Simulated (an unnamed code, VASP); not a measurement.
Two plane-wave programs on LiB2

```xyz
3
Lattice="2.8406 0.0000 0.0000 -1.4203 2.4601 0.0000 0.0000 0.0000 4.4779" Properties=species:S:1:pos:R:3 pbc="T T T"
Li    0.0000    0.0000    0.0000
B     1.4203    0.8200    3.2463
B     1.4203    0.8200    1.2316
```

Alike in both runs: task relaxation of cell and atoms; functional PBE; k mesh 6 × 6 × 4; occupations gaussian, width 0.1 eV; no spin polarisation.

|  | VASP | unnamed code |
| --- | --- | --- |
| version | VASP 6.6.1 | unnamed code |
| potentials or method | VASP PAW PBE potentials, release 64 (Li_sv, B), cutoff 600 eV | scalar-relativistic, plane waves, PAW |
| valence electrons in the cell | 9 | 9 |

The unnamed code gave:

| Quantity | Value |
| --- | --- |
| gap on the k mesh at the Fermi level, each at its own relaxed structure (eV) | none |
| relaxed volume (Å³/atom) | 7.86 |
| relaxed cell length with the largest relative difference (Å) | 2.268 |

Problem. Estimate VASP's values.

Solution. gap on the k mesh at the Fermi level, each at its own relaxed structure (eV): none; relaxed volume (Å³/atom): 7.82; relaxed cell length with the largest relative difference (Å): 2.264.

A gap of «none» marks a metal or a gap that the smearing closes.

The k mesh is coarse, so the values compare programs but aren't converged. Noted on VASP's run: the cutoff is short for stress, so the pressure is rough; the volume moved by over 15 %.

Run times:

- unnamed code: 12 s of wall time on 1 thread of an AMD EPYC 7R43 (Zen 3), started by `dft run input.yaml --threads 1 --pin off --max-ram 2560MiB --backend cpu --events-out ev --progress --plain --runs-dir out`.

Each run was timed once on a shared host, so it is rough. The unnamed code's time covers its whole relaxation, of 11 steps. The unnamed code was a development build.
